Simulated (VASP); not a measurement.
# Zr3O (P6_322) in VASP: further runs

The runs below take Zr3O through single point, with PBEsol.

Everything below comes from runs of VASP 6.6.1. Logs are shortened: lines on timing, memory, paths and dates and some standing lists are left out, and cuts for length are marked.

**1. The cell of the first run**

It takes space group P6_322 (No. 182, hexagonal). Conventional cell: a = 5.414 Å, b = 5.414 Å, c = 5.486 Å, α = 90.00°, β = 90.00°, γ = 120.00°. Zr (site symmetry 2) has 2 O at 2.25 Å and 12 Zr at 3.10 to 3.30 Å within 3.4 Å. O (site symmetry 32) has 6 Zr at 2.25 Å within 3.0 Å.

**2. Single point, PBEsol (17.40 Å³/atom, c/a of the conventional cell at fixed volume 1.0133)**

File INCAR:

```
  PREC = Accurate
  ENCUT = 520
  EDIFF = 1E-6
  ISMEAR = 0
  SIGMA = 0.15
  LREAL = False
  LASPH = True
  NELM = 100
  ALGO = Normal
  ISIF = 2
  LWAVE = False
  LCHARG = False
  GGA = PS
  NBANDS = 52
```

File KPOINTS:

```
Automatic mesh
0
Gamma
  9 9 8
```

File POSCAR:

```
Zr3O
1.0
    5.4137257825      0.0000000000      0.0000000000
   -2.7068628913      4.6884240568      0.0000000000
    0.0000000000      0.0000000000      5.4857283354
Zr O
6 2
Direct
    0.3394720281      0.0000000000      0.0000000000
    0.3394720281      0.3394720281      0.5000000000
    0.0000000000      0.3394720281      0.0000000000
    0.6605279719      0.0000000000      0.5000000000
    0.6605279719      0.6605279719      0.0000000000
    0.0000000000      0.6605279719      0.5000000000
    0.3333333333      0.6666666667      0.2500000000
    0.6666666667      0.3333333333      0.7500000000
```

Potentials or basis: VASP PAW PBE potentials, release 64 (Zr_sv, O).

Command:

```console
$ cat potpaw_PBE.64/Zr_sv/POTCAR potpaw_PBE.64/O/POTCAR > POTCAR
$ mpirun -np 1 vasp_std > vasp.out
```

OUTCAR:

```text
PREC = Accurate
   ENCUT = 520
   EDIFF = 1E-6
   ISMEAR = 0
   LREAL = False
   LASPH = True
   NELM = 100
   ISIF = 2
   GGA = PS

 ion  position               nearest neighbor table
   1  0.339  0.000  0.000-   7 2.25   8 2.25   3 3.10   5 3.10   3 3.10   5 3.10   5 3.18   3 3.18
                             4 3.25   4 3.25   6 3.30   6 3.30   2 3.30   2 3.30
   2  0.339  0.339  0.500-   8 2.25   7 2.25   6 3.10   6 3.10   4 3.10   4 3.10   4 3.18   6 3.18
                             5 3.25   5 3.25   3 3.30   3 3.30   1 3.30   1 3.30
   3  0.000  0.339  0.000-   8 2.25   7 2.25   5 3.10   1 3.10   5 3.10   1 3.10   1 3.18   5 3.18
                             6 3.25   6 3.25   2 3.30   2 3.30   4 3.30   4 3.30
   4  0.661  0.000  0.500-   8 2.25   7 2.25   6 3.10   2 3.10   6 3.10   2 3.10   2 3.18   6 3.18
                             1 3.25   1 3.25   3 3.30   3 3.30   5 3.30   5 3.30
   5  0.661  0.661  0.000-   7 2.25   8 2.25   3 3.10   3 3.10   1 3.10   1 3.10   1 3.18   3 3.18
                             2 3.25   2 3.25   6 3.30   6 3.30   4 3.30   4 3.30
   6  0.000  0.661  0.500-   7 2.25   8 2.25   2 3.10   4 3.10   2 3.10   4 3.10   4 3.18   2 3.18
                             3 3.25   3 3.25   5 3.30   5 3.30   1 3.30   1 3.30
   7  0.333  0.667  0.250-   6 2.25   1 2.25   3 2.25   4 2.25   5 2.25   2 2.25
   8  0.667  0.333  0.750-   3 2.25   4 2.25   6 2.25   1 2.25   2 2.25   5 2.25

  LATTYP: Found a hexagonal cell.
 ALAT       =     5.4137257825
 C/A-ratio  =     1.0133000000

  Lattice vectors:

 A1 = (   5.4137257825,   0.0000000000,   0.0000000000)
 A2 = (  -2.7068628913,   4.6884240568,   0.0000000000)
 A3 = (   0.0000000000,   0.0000000000,   5.4857283354)

Analysis of symmetry for initial positions (statically):
=====================================================================
 Subroutine PRICEL returns:
 Original cell was already a primitive cell.

 Routine SETGRP: Setting up the symmetry group for a
 hexagonal supercell.

 Subroutine GETGRP returns: Found 12 space group operations
 (whereof  6 operations were pure point group operations)
 out of a pool of 24 trial point group operations.

The static configuration has the point symmetry D_3 .
 The point group associated with its full space group is D_6 .

Analysis of symmetry for dynamics (positions and initial velocities):
=====================================================================
 Subroutine PRICEL returns:
 Original cell was already a primitive cell.

 Routine SETGRP: Setting up the symmetry group for a
 hexagonal supercell.

 Subroutine GETGRP returns: Found 12 space group operations
 (whereof  6 operations were pure point group operations)
 out of a pool of 24 trial point group operations.

The dynamic configuration has the point symmetry D_3 .
 The point group associated with its full space group is D_6 .

 Subroutine INISYM returns: Found 12 space group operations
 (whereof  6 operations are pure point group operations),
 and found     1 'primitive' translations

----------------------------------------------------------------------------------------

                                     Primitive cell

  volume of cell :     139.2379

  direct lattice vectors                    reciprocal lattice vectors
     5.413725783  0.000000000  0.000000000     0.184715673  0.106645643  0.000000000
    -2.706862891  4.688424057  0.000000000     0.000000000  0.213291287  0.000000000
     0.000000000  0.000000000  5.485728335     0.000000000  0.000000000  0.182291200

  length of vectors
     5.413725783  5.413725783  5.485728335     0.213291287  0.213291287  0.182291200

  position of ions in fractional coordinates (direct lattice)
     0.339472028  0.000000000  0.000000000
     0.339472028  0.339472028  0.500000000
     0.000000000  0.339472028  0.000000000
     0.660527972  0.000000000  0.500000000
     0.660527972  0.660527972  0.000000000
     0.000000000  0.660527972  0.500000000
     0.333333333  0.666666667  0.250000000
     0.666666667  0.333333333  0.750000000

  ion indices of the primitive-cell ions
   primitive index   ion index
                 1           1
                 2           2
                 3           3
                 4           4
                 5           5
                 6           6
                 7           7
                 8           8

----------------------------------------------------------------------------------------

 KPOINTS: Automatic mesh

Automatic generation of k-mesh.
 Grid dimensions read from file:
 generate k-points for:    9    9    8

 Generating k-lattice:

  Cartesian coordinates                     Fractional coordinates (reciprocal lattice)
     0.020523964  0.011849516  0.000000000     0.111111111  0.000000000  0.000000000
     0.000000000  0.023699032  0.000000000     0.000000000  0.111111111  0.000000000
     0.000000000  0.000000000  0.022786400     0.000000000  0.000000000  0.125000000

  Length of vectors
     0.023699032  0.023699032  0.022786400

  Shift w.r.t. Gamma in fractional coordinates (k-lattice)
     0.000000000  0.000000000  0.000000000

 Subroutine IBZKPT returns following result:
 ===========================================

 Found     60 irreducible k-points:

 Following reciprocal coordinates:
            Coordinates               Weight
  0.000000  0.000000  0.000000      1.000000
  0.111111 -0.000000  0.000000      6.000000
  0.222222 -0.000000  0.000000      6.000000
  0.333333 -0.000000  0.000000      6.000000
  0.444444 -0.000000  0.000000      6.000000
  0.111111  0.111111  0.000000      6.000000
[... 16 lines left out ...]
  0.333333  0.222222  0.125000     24.000000
  0.333333  0.333333  0.125000      4.000000
 [... further k-points ...]
   k-points           NKPTS =     60   k-points in BZ     NKDIM =     60   number of bands    NBANDS=     52
   number of dos      NEDOS =    301   number of ions     NIONS =      8
   total plane-waves  NPLWV =  67200
   dimension x,y,z NGX =    40 NGY =   40 NGZ =   42
   dimension x,y,z NGXF=    80 NGYF=   80 NGZF=   84
   ions per type =               6   2
   NGX,Y,Z   is equivalent  to a cutoff of  12.28, 12.28, 12.73 a.u.
   NGXF,Y,Z  is equivalent  to a cutoff of  24.57, 24.57, 25.46 a.u.
 SYSTEM =  unknown system
   PREC   = accura    normal or accurate (medium, high low for compatibility)
   ISTART =      0    job   : 0-new  1-cont  2-samecut
   ICHARG =      2    charge: 1-file 2-atom 10-const
   ISPIN  =      1    spin polarized calculation?
   LNONCOLLINEAR =      F non collinear calculations
   LSORBIT =      F    spin-orbit coupling
   LASPH  =      T    aspherical Exc in radial PAW
   ENCUT  =  520.0 eV  38.22 Ry    6.18 a.u.  10.07 10.07 10.20*2*pi/ulx,y,z
   NELM   =    100;   NELMIN=  2; NELMDL= -5     # of ELM steps
   EDIFF  = 0.1E-05   stopping-criterion for ELM
   LREAL  =      F    real-space projection
   EDIFFG = 0.1E-04   stopping-criterion for IOM
   NSW    =      0    number of steps for IOM
   IBRION =     -1    ionic relax: 0-MD 1-quasi-New 2-CG
   NFREE  =      0    steps in history (QN), initial steepest desc. (CG)
   ISIF   =      2    stress and relaxation
   ISYM   =      2    0-nonsym 1-usesym 2-fastsym
   POTIM  = 0.5000    time-step for ionic-motion
   TEBEG  =    0.0;   TEEND  =   0.0 temperature during run
   PSTRESS=    0.0 pullay stress
   NELECT =      84.0000    total number of electrons
   NUPDOWN=      -1.0000    fix difference up-down
   EMIN   =  10.00;   EMAX   =-10.00  energy-range for DOS
   EFERMI =   0.00;   METHOD = LEGACY
   ISMEAR =     0;   SIGMA  =   0.15  broadening in eV -4-tet -1-fermi 0-gaus
   EFERMI_NEDOS =   21; number of points for ismear=-14 and -15
   IALGO  =     38    algorithm
   IMIX   =      4    mixing-type and parameters
     AMIX     =   0.40;   BMIX     =  1.00
     AMIX_MAG =   1.60;   BMIX_MAG =  1.00
  volume/ion in A,a.u.               =      17.40       117.45
  Fermi-wavevector in a.u.,A,eV,Ry     =   1.383297  2.614052 26.034894  1.913511
  Thomas-Fermi vector in A             =   2.507908
   LORBIT       =      0    0 simple, 1 ext, 2 COOP (PROOUT), +10 PAW based schemes
   GGA     = PS    functional components
   LHFCALC =     F    Hartree Fock is set to
   AEXX    =    0.0000 exact exchange contribution
   IVDW    =     0    specifies the selected vdW correction
   LEPSILON=     F    determine dielectric tensor
   LRPA    =     F    only Hartree local field effects (RPA)
 non-spin polarized calculation
 Gauss-broadening in eV      SIGMA  =   0.15
  energy-cutoff  :      520.00
  volume of cell :      139.24
 maximum number of plane-waves:      3783
   NGX = 21   NGY = 21   NGZ = 21

 number of electron      84.0000001 magnetization

 Free energy of the ion-electron system (eV)
  ---------------------------------------------------
  ext. energy  EPLUGINS =         0.00000000
  ---------------------------------------------------
  free energy    TOTEN  =       -76.40066068 eV

  energy without entropy =      -76.32597044  energy(sigma->0) =      -76.36331556

 E-fermi :   9.7447     XC(G=0): -11.7726

 val. band max:        9.7397273663   @ k =   0.2222   0.1111   0.3750
 cond. band min:       9.7521962489   @ k =   0.1111   0.1111   0.1250
 fundamental gap:      0.0124688827
 Fermi energy:         9.7447443283

 k-point     1 :       0.0000    0.0000    0.0000
  band No.  band energies     occupation
      1     -38.9422      2.00000
      2     -38.8248      2.00000
      3     -38.7361      2.00000
      4     -38.7361      2.00000
      5     -38.7264      2.00000
      6     -38.7264      2.00000
[... 44 lines left out ...]
     51      12.3317      0.00000
     52      12.7244      0.00000

 k-point     2 :       0.1111   -0.0000    0.0000
  band No.  band energies     occupation
      1     -38.9359      2.00000
      2     -38.8206      2.00000
      3     -38.7440      2.00000
      4     -38.7418      2.00000
      5     -38.7251      2.00000
      6     -38.7250      2.00000
[... 44 lines left out ...]
     51      12.3361      0.00000
     52      12.7715      0.00000

 k-point     3 :       0.2222   -0.0000    0.0000
  band No.  band energies     occupation
      1     -38.9179      2.00000
      2     -38.8088      2.00000
      3     -38.7624      2.00000
      4     -38.7517      2.00000
      5     -38.7271      2.00000
      6     -38.7253      2.00000
[... 44 lines left out ...]
     51      12.3739      0.00000
     52      12.6548      0.00000
[... 1046 lines left out ...]
 k-point    23 :       0.3333    0.2222    0.1250
  band No.  band energies     occupation
      1     -38.8442      2.00000
      2     -38.8105      2.00000
      3     -38.7850      2.00000
      4     -38.7690      2.00000
      5     -38.7499      2.00000
      6     -38.7365      2.00000
[... 44 lines left out ...]
     51      12.7467      0.00000
     52      12.9350      0.00000

 k-point    24 :       0.3333    0.3333    0.1250
  band No.  band energies     occupation
      1     -38.8224      2.00000
      2     -38.8210      2.00000
      3     -38.7976      2.00000
      4     -38.7572      2.00000
      5     -38.7558      2.00000
      6     -38.7413      2.00000
[... 44 lines left out ...]
     51      13.0127      0.00000
     52      13.2508      0.00000

 [... further k-points ...]
[... 5 lines left out ...]
  --------------------------------------------------------------------------------------
  -------------------------------------------------------------------------------------
  Total        3.4045346      3.4045346     -5.7642825     -0.0000000      0.0000000      0.0000000
  in kB       39.1751703     39.1751703    -66.3282294     -0.0000000      0.0000000      0.0000000
  external PRESSURE =       4.0073704 kB  Pullay stress =       0.0000000 kB

 VOLUME and BASIS-vectors are now :
 -----------------------------------------------------------------------------
  energy-cutoff  :      520.00
  volume of cell :      139.24
      direct lattice vectors                 reciprocal lattice vectors
     5.413725783  0.000000000  0.000000000     0.184715673  0.106645643  0.000000000
    -2.706862891  4.688424057  0.000000000     0.000000000  0.213291287  0.000000000
     0.000000000  0.000000000  5.485728335     0.000000000  0.000000000  0.182291200

 POSITION                                       TOTAL-FORCE (eV/Angst)
 -----------------------------------------------------------------------------------
      1.83781      0.00000      0.00000        -0.051583     -0.000000     -0.000000
      0.91890      1.59159      2.74286        -0.025791     -0.044672      0.000000
     -0.91890      1.59159      0.00000         0.025791     -0.044672      0.000000
      3.57592      0.00000      2.74286         0.051583     -0.000000     -0.000000
      1.78796      3.09684      0.00000         0.025791      0.044672      0.000000
     -1.78796      3.09684      2.74286        -0.025791      0.044672     -0.000000
     -0.00000      3.12562      1.37143         0.000000     -0.000000      0.000000
      2.70686      1.56281      4.11430         0.000000     -0.000000     -0.000000
 -----------------------------------------------------------------------------------
    total drift:                                0.000001     -0.000001      0.000000

  FREE ENERGIE OF THE ION-ELECTRON SYSTEM (eV)
  ---------------------------------------------------
  free  energy   TOTEN  =       -76.4006606832 eV

  energy  without entropy=      -76.3259704356  energy(sigma->0) =      -76.36331556
```

It took 11 min on 1 thread of Intel Xeon 8259CL, shared host; peak memory 0.44 GiB.

Results:

| Item | Value |
| --- | --- |
| Free energy | -76.4007 eV |
| Pressure | 0.4 GPa |
| Largest force | 0.052 eV/Å |
| Band gap on the k mesh | zero (bands 42 and 43 overlap by 0.09 eV) |

Forces in eV/Å, atoms in the order of the input:
```
Zr  -0.052  0.000  0.000
Zr  -0.026 -0.045  0.000
Zr   0.026 -0.045  0.000
Zr   0.052  0.000  0.000
Zr   0.026  0.045  0.000
Zr  -0.026  0.045  0.000
O    0.000  0.000  0.000
O    0.000  0.000  0.000
```

Levels at points of the mesh, in eV from the Fermi level:
| k point | band 39 | band 40 | band 41 | band 42 | band 43 | band 44 | band 45 | band 46 |
| --- | --- | --- | --- | --- | --- | --- | --- | --- |
| (0.00, 0.00, 0.00) | -0.71 | -0.71 | -0.11 | -0.02 | 0.75 | 0.75 | 0.85 | 0.85 |
| (0.00, 0.00, 0.50) | -0.41 | -0.41 | -0.13 | -0.13 | 0.22 | 0.22 | 0.34 | 0.34 |

Caveat: the cell differs from its parent crystal (c/a of the conventional cell at fixed volume 1.0133); the stress differs along the axes, from -7 to 4 GPa; the PAW data sets were made with another functional, which shifts forces and pressure a little.

[end of part 1 of 2]

The gap in the log of VASP goes by the Fermi energy; the results here count the filled bands.